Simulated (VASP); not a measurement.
Input of a VASP 6.6.1 run:

INCAR

```
ALGO = Normal
DIPOL = 0.5 0.5 0.635
EDIFF = 1E-6
ENCUT = 400
GGA = PS
GGA_COMPAT = False
IDIPOL = 3
ISIF = 2
ISMEAR = 0
IVDW = 12
LASPH = True
LCHARG = True
LDIPOL = True
LELF = True
LREAL = False
LVACPOTAV = True
LVHAR = True
LWAVE = False
NBANDS = 18
NELM = 120
NELMDL = -8
PREC = Accurate
SIGMA = 0.04
```

File KPOINTS:

```
k-points
0
Gamma
  12 12 1
```

The input POSCAR:

```
TaS2
1.0
    3.2573325138      0.0000000000      0.0000000000
   -1.6286662569      2.8209327055      0.0000000000
    0.0000000000      0.0000000000     24.6800000000
S Ta
2 1
Direct
    0.6666666667      0.3333333333      0.5716813159
    0.6666666667      0.3333333333      0.6986207470
    0.3333333333      0.6666666667      0.6348650731
```

Potentials or basis: VASP PAW PBE potentials, release 64 (S, Ta_pv).

The run is started by

```bash
$ cat potpaw_PBE.64/S/POTCAR potpaw_PBE.64/Ta_pv/POTCAR > POTCAR
$ mpirun -np 1 vasp_std > vasp.out
```

What does it give for the dispersion energy per atom?

-0.241 eV.

What does it give for the largest force?

0.178 eV/Å.

Forces in eV/Å, atoms in the order of the input:
```
S    0.000  0.000 -0.135
S    0.000  0.000 -0.042
Ta   0.000  0.000  0.178
```

Caveat: the PAW data sets were made with another functional, which shifts forces and pressure a little.

Cost: the PBEsol+D3(BJ) single point behind this (3 atoms in its input) took 4.2 min of wall time on one MPI rank of AMD EPYC 7R13. The host was shared with other jobs, which can slow a run.
